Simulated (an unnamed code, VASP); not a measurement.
# InSe in VASP and in the unnamed code

```xyz
8
Lattice="4.0473 0.0000 0.0000 -2.0237 3.5051 0.0000 0.0000 0.0000 18.0521" Properties=species:S:1:pos:R:3 pbc="T T T"
In    0.0000    2.3367    1.3971
In    0.0000    2.3367   16.6550
In    0.0000    0.0000    7.6289
In    0.0000    0.0000   10.4231
Se    0.0000    2.3367    6.3721
Se    0.0000    2.3367   11.6800
Se    2.0237    1.1684    2.6537
Se    2.0237    1.1684   15.3984
```

Alike in both runs: functional LDA; k mesh 8 × 8 × 2; occupations fermi-dirac, width 0.05 eV; no spin polarisation.

```csv
,VASP,unnamed code
version,VASP 6.6.1,unnamed code
potentials or method,"VASP PAW LDA potentials, release 64 (In_d, Se)",unnamed-code PAW
plane-wave cutoff (eV),520,420
valence electrons in the cell,76,116
task,single point,band structure
```

|  | VASP | unnamed code | unnamed code less VASP |
| --- | --- | --- | --- |
| gap on the k mesh at the Fermi level (eV) | 0.51 | 0.50 | -0.012 |
| least direct gap on the mesh (eV) | 0.51 | 0.50 | -0.012 |
| pressure (GPa) | -2.2 | -2.3 | -0.09 |
| traceless stress, the component that is largest in VASP (GPa) | 0.15 | 0.14 | -0.008 |
| rms of the force components (eV/Å) | 0.053 | 0.063 | +0.0100 |

LDA's correlation is that of Perdew and Zunger in VASP and of Perdew and Wang (1992) in the unnamed code. Atom by atom the forces differ by 0.012 eV/Å (rms over components). VASP's potentials hold 76 valence electrons a cell and the unnamed code's 116, so a difference there can come from the potentials and not from the codes.

Run times:

- unnamed code: 71 s of wall time on 4 threads of an Arm Neoverse V2, started by `dft run input.yaml --threads 4 --pin off --max-ram 11264MiB --backend cpu --events-out ev --progress --plain --runs-dir out`.

Each time is that of a single run on a shared host, so it is rough. A run may also have computed things that aren't shown. The unnamed code was a development build. These times show the scale of the cost.
